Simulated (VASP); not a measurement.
# Sr (Fm-3m) in VASP: notebook, part 2 of 2

VASP 6.6.1. Earlier steps stand in the parts before.

## Step 4: Single point, PBEsol

This run uses another cell than the first one, of 52.37 Å³/atom.

The input, INCAR:

```
  PREC = Accurate
  ENCUT = 500
  EDIFF = 1E-6
  ISMEAR = -1
  SIGMA = 0.15
  LREAL = False
  LASPH = True
  NELM = 120
  ALGO = Normal
  ISIF = 2
  LWAVE = False
  LCHARG = True
  GGA = PS
  LELF = True
  LVHAR = True
  NBANDS = 11
  GGA_COMPAT = False
```

The input, KPOINTS:

```
regular mesh
0
Gamma
  12 12 12
```

The input, POSCAR:

```
Sr
1.0
    0.0000000000      2.9695452298      2.9695452298
    2.9695452298      0.0000000000      2.9695452298
    2.9695452298      2.9695452298      0.0000000000
Sr
1
Direct
    0.0000000000      0.0000000000      0.0000000000
```

Potentials or basis: VASP PAW PBE potentials, release 64 (Sr_sv).

Run with:

```console
> cat potpaw_PBE.64/Sr_sv/POTCAR > POTCAR
> mpirun -np 1 vasp_std > vasp.out
```

OUTCAR:

```text
PREC = Accurate
   ENCUT = 500
   EDIFF = 1E-6
   ISMEAR = -1
   LREAL = False
   LASPH = True
   NELM = 120
   ISIF = 2
   GGA = PS

 ion  position               nearest neighbor table
   1  0.000  0.000  0.000-

  LATTYP: Found a face centered cubic cell.
 ALAT       =     5.9390904596

  Lattice vectors:

 A1 = (   0.0000000000,   2.9695452298,   2.9695452298)
 A2 = (   2.9695452298,   0.0000000000,   2.9695452298)
 A3 = (   2.9695452298,   2.9695452298,   0.0000000000)

Analysis of symmetry for initial positions (statically):
=====================================================================
 Subroutine PRICEL returns:
 Original cell was already a primitive cell.

 Routine SETGRP: Setting up the symmetry group for a
 face centered cubic supercell.

 Subroutine GETGRP returns: Found 48 space group operations
 (whereof 48 operations were pure point group operations)
 out of a pool of 48 trial point group operations.

The static configuration has the point symmetry O_h .

Analysis of symmetry for dynamics (positions and initial velocities):
=====================================================================
 Subroutine PRICEL returns:
 Original cell was already a primitive cell.

 Routine SETGRP: Setting up the symmetry group for a
 face centered cubic supercell.

 Subroutine GETGRP returns: Found 48 space group operations
 (whereof 48 operations were pure point group operations)
 out of a pool of 48 trial point group operations.

The dynamic configuration has the point symmetry O_h .

 Subroutine INISYM returns: Found 48 space group operations
 (whereof 48 operations are pure point group operations),
 and found     1 'primitive' translations

----------------------------------------------------------------------------------------

                                     Primitive cell

[... 111 lines left out ...]
  Thomas-Fermi vector in A             =   2.070338
   LORBIT       =      0    0 simple, 1 ext, 2 COOP (PROOUT), +10 PAW based schemes
   GGA     = PS    functional components
   LHFCALC =     F    Hartree Fock is set to
   AEXX    =    0.0000 exact exchange contribution
   IVDW    =     0    specifies the selected vdW correction
   LEPSILON=     F    determine dielectric tensor
   LRPA    =     F    only Hartree local field effects (RPA)
 non-spin polarized calculation
  energy-cutoff  :      500.00
  volume of cell :       52.37
 maximum number of plane-waves:      1363
   NGX = 15   NGY = 15   NGZ = 15

 number of electron      10.0000000 magnetization

 Free energy of the ion-electron system (eV)
  ---------------------------------------------------
  ext. energy  EPLUGINS =         0.00000000
  ---------------------------------------------------
  free energy    TOTEN  =        -1.88618722 eV

  energy without entropy =       -1.79069500  energy(sigma->0) =       -1.83844111

 E-fermi :   1.6213     XC(G=0):  -7.5838

 val. band max:        1.6089076701   @ k =  -0.3333   0.4167   0.1667
 cond. band min:       1.6574690842   @ k =  -0.3333   0.3333   0.1667
 fundamental gap:      0.0485614141
 Fermi energy:         1.6213450586

 k-point     1 :       0.0000    0.0000    0.0000
  band No.  band energies     occupation
      1     -34.7706      2.00000
      2     -16.6632      2.00000
      3     -16.6632      2.00000
      4     -16.6632      2.00000
      5      -2.0707      2.00000
      6       4.0504      0.00000
      7       4.0504      0.00000
      8       4.0504      0.00000
      9       5.6077      0.00000
     10       5.6077      0.00000
     11       8.9278      0.00000
[... 309 lines left out ...]
 k-point    24 :      -0.4167    0.1667    0.0000
  band No.  band energies     occupation
      1     -34.7510      2.00000
      2     -16.8777      2.00000
      3     -16.7381      2.00000
      4     -16.7039      2.00000
      5       0.8759      1.98620
      6       1.7952      0.47773
      7       3.2756      0.00003
      8       4.2298      0.00000
      9       6.3922      0.00000
     10       6.6914      0.00000
     11       7.4184      0.00000

 [... further k-points ...]

------------------------ aborting loop because EDIFF is reached ----------------------------------------

  FORCE on cell =-STRESS in cart. coord.  units (eV):
  Direction    XX          YY          ZZ          XY          YZ          ZX
  --------------------------------------------------------------------------------------
  -------------------------------------------------------------------------------------
  Total        0.0035236      0.0035236      0.0035236     -0.0000000     -0.0000000     -0.0000000
  in kB        0.1077935      0.1077935      0.1077935     -0.0000000     -0.0000000     -0.0000000
  external PRESSURE =       0.1077935 kB  Pullay stress =       0.0000000 kB

 VOLUME and BASIS-vectors are now :
 -----------------------------------------------------------------------------
  energy-cutoff  :      500.00
  volume of cell :       52.37
      direct lattice vectors                 reciprocal lattice vectors
     0.000000000  2.969545230  2.969545230    -0.168375950  0.168375950  0.168375950
     2.969545230  0.000000000  2.969545230     0.168375950 -0.168375950  0.168375950
     2.969545230  2.969545230  0.000000000     0.168375950  0.168375950 -0.168375950

 POSITION                                       TOTAL-FORCE (eV/Angst)
 -----------------------------------------------------------------------------------
      0.00000      0.00000      0.00000         0.000000      0.000000      0.000000
 -----------------------------------------------------------------------------------
    total drift:                                0.000000      0.000000      0.000000

  FREE ENERGIE OF THE ION-ELECTRON SYSTEM (eV)
  ---------------------------------------------------
  free  energy   TOTEN  =        -1.8861872189 eV

  energy  without entropy=       -1.7906950040  energy(sigma->0) =       -1.83844111
```

It took 29 s on 1 thread of Intel Xeon 8259CL, shared host; peak memory 0.19 GiB.

What came out:

```yaml
Free_energy: -1.8862 eV
Pressure: 0.0 GPa
Band_gap_on_the_k_mesh: zero (bands 5 and 6 overlap by 0.01 eV)
```

Caveat: the PAW data sets were made with another functional, which shifts forces and pressure a little.

## Step 5: Overview

```tsv
cell	k mesh	smearing	gap on the mesh (eV)	pressure (GPa)
a = 4.183 Å, angles 60.0°, 1 atom	10 × 10 × 10	gaussian 0.01 eV	none	0.0
a = 4.183 Å, angles 60.0°, 1 atom	12 × 12 × 12	gaussian 0.1 eV	none	0.0
a = 4.200 Å, angles 60.0°, 1 atom	12 × 12 × 12	fermi-dirac 0.15 eV	none	0.0
```

Alike in all rows: task single point; level PBEsol; potentials or basis VASP PAW PBE potentials, release 64 (Sr_sv); no spin polarisation; cutoff (eV) 500.

Caveats: the PAW data sets were made with another functional, which shifts forces and pressure a little.

Absolute energies hang on the potentials; compare differences alone.

The gap in the log of VASP goes by the Fermi energy; the results here count the filled bands.